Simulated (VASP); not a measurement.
Wanted: the native input for a VASP 6.6.1 run.

```yaml
Task: single point
Functional: PBE
Potentials_or_basis: VASP PAW PBE potentials, release 64 (Be, Zn, O)
Cutoff: 600 eV
k_mesh: 4 × 4 × 4
Occupations: gaussian, width 0.2 eV
Spin: no spin polarisation
Dipole_correction: no
Further_INCAR_settings: ALGO = Normal; EDIFF = 1e-06; NBANDS = 37
```

The structure of BeZn4O lies in POSCAR:

```
BeZn4O
1.0
    0.0000000000      3.4784194100      3.4784194100
    3.4784194100      0.0000000000      3.4784194100
    3.4784194100      3.4784194100      0.0000000000
Be Zn O
1 4 1
Direct
    0.7500000000      0.7500000000      0.7500000000
    0.8745670025      0.3751443325      0.3751443325
    0.3751443325      0.3751443325      0.3751443325
    0.3751443325      0.8745670025      0.3751443325
    0.3751443325      0.3751443325      0.8745670025
    0.0000000000      0.0000000000      0.0000000000
```

These files were run (other wordings do the same):

INCAR

```
PREC     = Accurate       # precision mode
ENCUT    = 600            # plane-wave cutoff, eV
EDIFF    = 1E-6           # SCF threshold, eV
ISMEAR   = 0              # smearing method
SIGMA    = 0.2            # smearing width, eV
LREAL    = F              # projectors in reciprocal space
LASPH    = T              # aspherical terms in the spheres
NELM     = 120            # most SCF steps
ALGO     = Normal         # electronic algorithm
ISIF     = 2              # what is computed and relaxed
LWAVE    = F              # write WAVECAR
LCHARG   = T              # write CHGCAR
GGA      = PE             # functional
LELF     = T              # ELF
LVHAR    = T            
NBANDS   = 37             # bands
GGA_COMPAT= F
```

KPOINTS

```
Automatic mesh
0
Gamma
  4 4 4
```

Potentials or basis: VASP PAW PBE potentials, release 64 (Be, Zn, O).

Command:

```bash
$ cat potpaw_PBE.64/Be/POTCAR potpaw_PBE.64/Zn/POTCAR potpaw_PBE.64/O/POTCAR > POTCAR
$ mpirun -np 1 vasp_std > vasp.out
```

Results of the run:

The pressure is 0.9 GPa, the largest force is 0.008 eV/Å and the band gap on the k mesh is zero (band 28 reaches 2.67 eV, above the bottom of band 29 at 1.99 eV).

Caveat: the k points lie up to 0.39 Å⁻¹ apart.

Wall time 25 s on 1 thread of AMD EPYC 9R45 96-Core Processor (Zen 5), with other jobs on the host, peak memory 0.21 GiB.
